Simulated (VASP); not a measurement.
# TmF4 (Im-3m) in VASP: vibrations by perturbation theory with PBE

Aim: the vibrations by perturbation theory of TmF4 with PBE.

Program: VASP 6.6.1. These are calculated values, not measurements. Logs are shortened: lines on timing, memory, paths and dates and some standing lists are left out, and cuts for length are marked.

## 1. The cell of the first run

It takes space group Im-3m (No. 229, cubic). The conventional cell has a = 5.169 Å, b = 5.169 Å, c = 5.169 Å, α = 90.00°, β = 90.00°, γ = 90.00°. Within 3.0 Å of Tm (site symmetry m-3m) lie 8 F at 2.24 Å. Within 3.0 Å of F (site symmetry -3m) lie 2 Tm at 2.24 Å and 6 F at 2.58 Å.

## 2. Vibrations by perturbation theory, PBE

Contents of INCAR:

```
SYSTEM = TmF4
  ALGO = Normal
  EDIFF = 1E-8
  ENCUT = 600
  GGA = PE
  GGA_COMPAT = .FALSE.
  IBRION = 8
  ISIF = 2
  ISMEAR = -1
  LASPH = .TRUE.
  LCHARG = .FALSE.
  LMAXMIX = 6
  LREAL = .FALSE.
  LWAVE = .FALSE.
  NELM = 200
  NSW = 1
  PREC = Accurate
  SIGMA = 0.15
```

Contents of KPOINTS:

```
k-points
0
G
  10 10 10
  0 0 0
```

Contents of POSCAR:

```
TmF4
1.0
   -2.5845939698      2.5845939698      2.5845939698
    2.5845939698     -2.5845939698      2.5845939698
    2.5845939698      2.5845939698     -2.5845939698
Tm F
1 4
Direct
    0.0000000000      0.0000000000      0.0000000000
    0.0000000000      0.0000000000      0.5000000000
    0.0000000000      0.5000000000      0.0000000000
    0.5000000000      0.0000000000      0.0000000000
    0.5000000000      0.5000000000      0.5000000000
```

Potentials or basis: VASP PAW PBE potentials, release 64 (Tm_3, F), 4f in core.

Started as:

```console
$ cat potpaw_PBE.64/Tm_3/POTCAR potpaw_PBE.64/F/POTCAR > POTCAR
$ mpirun -np 1 vasp_std > vasp.out
```

OUTCAR:

```text
SYSTEM = TmF4
   EDIFF = 1E-8
   ENCUT = 600
   GGA = PE
   IBRION = 8
   ISIF = 2
   ISMEAR = -1
   LASPH = .TRUE.
   LREAL = .FALSE.
   NELM = 200
   NSW = 1
   PREC = Accurate

 ion  position               nearest neighbor table
   1  0.000  0.000  0.000-   2 2.24   3 2.24   4 2.24   5 2.24   2 2.24   3 2.24   4 2.24   5 2.24

   2  0.000  0.000  0.500-   1 2.24   1 2.24
   3  0.000  0.500  0.000-   1 2.24   1 2.24
   4  0.500  0.000  0.000-   1 2.24   1 2.24
   5  0.500  0.500  0.500-   1 2.24   1 2.24

  LATTYP: Found a body centered cubic cell.
 ALAT       =     5.1691879396

  Lattice vectors:

 A1 = (  -2.5845939698,   2.5845939698,   2.5845939698)
 A2 = (   2.5845939698,  -2.5845939698,   2.5845939698)
 A3 = (   2.5845939698,   2.5845939698,  -2.5845939698)

Analysis of symmetry for initial positions (statically):
=====================================================================
 Subroutine PRICEL returns:
 Original cell was already a primitive cell.

 Routine SETGRP: Setting up the symmetry group for a
 body centered cubic supercell.

 Subroutine GETGRP returns: Found 48 space group operations
 (whereof 48 operations were pure point group operations)
 out of a pool of 48 trial point group operations.

The static configuration has the point symmetry O_h .

Analysis of symmetry for dynamics (positions and initial velocities):
=====================================================================
 Subroutine PRICEL returns:
 Original cell was already a primitive cell.

 Routine SETGRP: Setting up the symmetry group for a
 body centered cubic supercell.

 Subroutine GETGRP returns: Found 48 space group operations
 (whereof 48 operations were pure point group operations)
 out of a pool of 48 trial point group operations.

The dynamic configuration has the point symmetry O_h .

 Subroutine INISYM returns: Found 48 space group operations
 (whereof 48 operations are pure point group operations),
 and found     1 'primitive' translations

----------------------------------------------------------------------------------------

                                     Primitive cell

  volume of cell :      69.0617

  direct lattice vectors                    reciprocal lattice vectors
    -2.584593970  2.584593970  2.584593970     0.000000000  0.193453984  0.193453984
     2.584593970 -2.584593970  2.584593970     0.193453984  0.000000000  0.193453984
     2.584593970  2.584593970 -2.584593970     0.193453984  0.193453984  0.000000000

  length of vectors
     4.476648073  4.476648073  4.476648073     0.273585248  0.273585248  0.273585248

  position of ions in fractional coordinates (direct lattice)
     0.000000000  0.000000000  0.000000000
     0.000000000  0.000000000  0.500000000
[... 736 lines left out ...]
     21       5.9587      0.00000
     22       7.2201      0.00000

 [... further k-points ...]
[... 5 lines left out ...]
  --------------------------------------------------------------------------------------
  -------------------------------------------------------------------------------------
  Total        0.1710451      0.1710451      0.1710451      0.0000000     -0.0000000     -0.0000000
  in kB        3.9681156      3.9681156      3.9681156      0.0000000     -0.0000000     -0.0000000
  external PRESSURE =       3.9681156 kB  Pullay stress =       0.0000000 kB

 VOLUME and BASIS-vectors are now :
 -----------------------------------------------------------------------------
  energy-cutoff  :      600.00
  volume of cell :       69.06
      direct lattice vectors                 reciprocal lattice vectors
    -2.584593970  2.584593970  2.584593970     0.000000000  0.193453984  0.193453984
     2.584593970 -2.584593970  2.584593970     0.193453984  0.000000000  0.193453984
     2.584593970  2.584593970 -2.584593970     0.193453984  0.193453984  0.000000000

 POSITION                                       TOTAL-FORCE (eV/Angst)
 -----------------------------------------------------------------------------------
      0.00000      0.00000      0.00000        -0.000000      0.000000      0.000000
      1.29230      1.29230     -1.29230        -0.000000      0.000000     -0.000000
      1.29230     -1.29230      1.29230         0.000000     -0.000000      0.000000
     -1.29230      1.29230      1.29230         0.000000      0.000000     -0.000000
      1.29230      1.29230      1.29230        -0.000000      0.000000      0.000000
 -----------------------------------------------------------------------------------
    total drift:                               -0.000000     -0.000000      0.000000

  FREE ENERGIE OF THE ION-ELECTRON SYSTEM (eV)
  ---------------------------------------------------
  free  energy   TOTEN  =       -27.7647098710 eV

  energy  without entropy=      -27.4475405124  energy(sigma->0) =      -27.60612519

[... ionic steps 2 to 3 ...]

--------------------------------------- Ionic step        4  -------------------------------------------

------------------------ aborting loop because EDIFF is reached ----------------------------------------

[... ionic steps 5 to 6 ...]

--------------------------------------- Ionic step        7  -------------------------------------------

 Free energy of the ion-electron system (eV)
  ---------------------------------------------------
  ---------------------------------------------------
  free energy    TOTEN  =        -0.54266487 eV

  energy without entropy =       -0.54266487

------------------------ aborting loop because EDIFF is reached ----------------------------------------

 INTERNAL STRAIN TENSOR  FOR ION    2  DIRECTION 1   (eV/Angst):
 -----------------------------------------------------------------------------
    -0.01365  0.00403 -0.00403
     0.00401  0.00819  0.00366
    -0.00401  0.00366  0.00819

 INTERNAL STRAIN TENSOR FOR ION    5 for displacements in x,y,z  (eV/Angst):
          X           Y           Z          XY          YZ          ZX
  --------------------------------------------------------------------------------
  x     0.00000     0.00000     0.00000     0.00000     0.00000     0.00000
  y     0.00000     0.00000     0.00000     0.00000     0.00000     0.00000
  z     0.00000     0.00000     0.00000     0.00000     0.00000     0.00000

 SECOND DERIVATIVES (NOT SYMMETRIZED)
 ------------------------------------
               1X          1Y          1Z          2X          2Y          2Z          3X          3Y          3Z          4X          4Y          4Z          5X          5Y          5Z
  1X    -7.652173    0.000000   -0.000000    1.913043    1.660147   -1.660147    1.913043   -1.660147    1.660147    1.913043   -1.660147   -1.660147    1.913043    1.660147    1.660147
  1Y     0.000000   -7.652173    0.000000    1.660147    1.913043   -1.660147   -1.660147    1.913043   -1.660147   -1.660147    1.913043    1.660147    1.660147    1.913043    1.660147
  1Z    -0.000000    0.000000   -7.652173   -1.660147   -1.660147    1.913043    1.660147   -1.660147    1.913043   -1.660147    1.660147    1.913043    1.660147    1.660147    1.913043
  2X     1.924933    1.660256   -1.660256   -4.260137   -1.746920    1.746920    2.380640   -0.000749    0.000749   -0.022718    0.001920   -0.085492   -0.022718    0.085492   -0.001920
  2Y     1.660256    1.924933   -1.660256   -1.746920   -4.260137    1.746920    0.001920   -0.022718   -0.085492   -0.000749    2.380640    0.000749    0.085492   -0.022718   -0.001920
  2Z    -1.660256   -1.660256    1.924933    1.746920    1.746920   -4.260137   -0.001920   -0.085492   -0.022718   -0.085492   -0.001920   -0.022718    0.000749    0.000749    2.380640
  3X     1.924933   -1.660256    1.660256    2.380640    0.000749   -0.000749   -4.260137    1.746920   -1.746920   -0.022718   -0.085492    0.001920   -0.022718   -0.001920    0.085492
  3Y    -1.660256    1.924933   -1.660256   -0.001920   -0.022718   -0.085492    1.746920   -4.260137    1.746920   -0.085492   -0.022718   -0.001920    0.000749    2.380640    0.000749
  3Z     1.660256   -1.660256    1.924933    0.001920   -0.085492   -0.022718   -1.746920    1.746920   -4.260137   -0.000749    0.000749    2.380640    0.085492   -0.001920   -0.022718
  4X     1.924933   -1.660256   -1.660256   -0.022718   -0.001920   -0.085492   -0.022718   -0.085492   -0.001920   -4.260137    1.746920    1.746920    2.380640    0.000749    0.000749
  4Y    -1.660256    1.924933    1.660256    0.000749    2.380640   -0.000749   -0.085492   -0.022718    0.001920    1.746920   -4.260137   -1.746920   -0.001920   -0.022718    0.085492
  4Z    -1.660256    1.660256    1.924933   -0.085492    0.001920   -0.022718    0.000749   -0.000749    2.380640    1.746920   -1.746920   -4.260137   -0.001920    0.085492   -0.022718
  5X     1.924933    1.660256    1.660256   -0.022718    0.085492    0.001920   -0.022718    0.001920    0.085492    2.380640   -0.000749   -0.000749   -4.260137   -1.746920   -1.746920
  5Y     1.660256    1.924933    1.660256    0.085492   -0.022718    0.001920   -0.000749    2.380640   -0.000749    0.001920   -0.022718    0.085492   -1.746920   -4.260137   -1.746920
  5Z     1.660256    1.660256    1.924933   -0.000749   -0.000749    2.380640    0.085492    0.001920   -0.022718    0.001920    0.085492   -0.022718   -1.746920   -1.746920   -4.260137

 Eigenvectors and eigenvalues of the dynamical matrix
 ----------------------------------------------------

   1 f  =   11.137657 THz    69.979965 2PiTHz  371.512261 cm-1    46.061629 meV
             X         Y         Z           dx          dy          dz
      0.000000  0.000000  0.000000    -0.063529   -0.040123    0.198449
      1.292297  1.292297 -1.292297     0.414890    0.433468   -0.307802
      1.292297 -1.292297  1.292297    -0.320035    0.237765   -0.112100
     -1.292297  1.292297  1.292297     0.291291   -0.373561   -0.184203
      1.292297  1.292297  1.292297    -0.196436   -0.177858    0.011499
[... 105 lines left out ...]
  15 f/i=    0.009759 THz     0.061320 2PiTHz    0.325537 cm-1     0.040361 meV
             X         Y         Z           dx          dy          dz
      0.000000  0.000000  0.000000    -0.593364   -0.582317   -0.019903
      1.292297  1.292297 -1.292297    -0.198262   -0.194576   -0.006371
      1.292297 -1.292297  1.292297    -0.197999   -0.194298   -0.006648
     -1.292297  1.292297  1.292297    -0.197990   -0.194308   -0.006643
      1.292297  1.292297  1.292297    -0.198272   -0.194585   -0.006921

--------------------------------------------------------------------------------------------------------

 ELASTIC MODULI CONTR FROM IONIC RELAXATION (kBar)
 Direction    XX          YY          ZZ          XY          YZ          ZX
 --------------------------------------------------------------------------------
 XX           0.0000      0.0000      0.0000      0.0000      0.0000      0.0000
 YY           0.0000      0.0000      0.0000      0.0000      0.0000      0.0000
 ZZ           0.0000      0.0000      0.0000      0.0000      0.0000      0.0000
 XY           0.0000      0.0000      0.0000      0.0000      0.0000      0.0000
 YZ           0.0000      0.0000      0.0000      0.0000      0.0000      0.0000
 ZX           0.0000      0.0000      0.0000      0.0000      0.0000      0.0000
 --------------------------------------------------------------------------------
```

Run time: 12 min. Hardware: 1 thread of AMD EPYC 9R45 (Zen 5), shared host; peak memory 1 GiB.

What came out:

- Highest phonon frequency at Γ, LO-TO splitting left out: 372 cm⁻¹

Phonon frequencies in cm⁻¹ (negative: imaginary):
```csv
q point,frequencies
"(0.000, 0.000, 0.000)",0 0 0 8 8 152 152 152 262 262 262 280 372 372 372
```

Caveat: spin-orbit coupling is left out, which moves the levels of the heavy elements; the 4f electrons are frozen in the core, so they carry no moment and show no levels; the run has no spin polarisation. Spin polarisation is off, so any magnetic state and its effect on volume and gap are missing.
